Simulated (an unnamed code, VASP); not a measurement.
**CuO in VASP and in the unnamed code**

```
CELL_PARAMETERS angstrom
2.29404 -1.67637 0.00000
2.29404 1.67637 0.00000
-0.83268 0.00000 4.95462
ATOMIC_POSITIONS crystal
Cu 0.50000 0.00000 0.50000
Cu 0.00000 0.50000 0.00000
O 0.41840 0.58160 0.75000
O 0.58160 0.41840 0.25000
```

Change from the starting cell: volume scaled by 0.94.

Alike in both runs: task single point; functional LDA; k mesh 10 × 10 × 5; occupations fermi-dirac, width 0.05 eV; no spin polarisation.

|  | VASP | unnamed code |
| --- | --- | --- |
| version | VASP 6.6.1 | unnamed code |
| potentials or method | VASP PAW LDA potentials, release 64 (Cu, O), cutoff 520 eV | all-electron LAPW, scalar-relativistic |

VASP gave:

```
gap on the k mesh at the Fermi level (eV)                     : none
pressure (GPa)                                                : 3.1
traceless stress, the component that is largest in VASP (GPa) : -1.41
rms of the force components (eV/Å)                            : 0.089
```

**Question.** Estimate the unnamed code's values.

**Answer.** gap on the k mesh at the Fermi level (eV): none; pressure (GPa): 2.3; traceless stress, the component that is largest in VASP (GPa): -1.39; rms of the force components (eV/Å): 0.107.

LDA's correlation is that of Perdew and Zunger in VASP and of Perdew and Wang (1992) in the unnamed code. Atom by atom the forces differ by 0.018 eV/Å (rms over components). A gap of «none» marks a metal or a gap that the smearing closes. The unnamed code ran all-electron here, and VASP with PAW potentials.

How long it took:

- unnamed code: 42 s of wall time on 2 threads of an Arm Neoverse V2, started by `dft run input.yaml --threads 2 --pin off --max-ram 6144MiB --backend cpu --events-out ev --progress --plain --runs-dir out`.

Each time is that of a single run on a host shared with other jobs, which can slow it. A run may also have computed things that aren't shown. The unnamed code was a development build. These times show the scale of the cost.
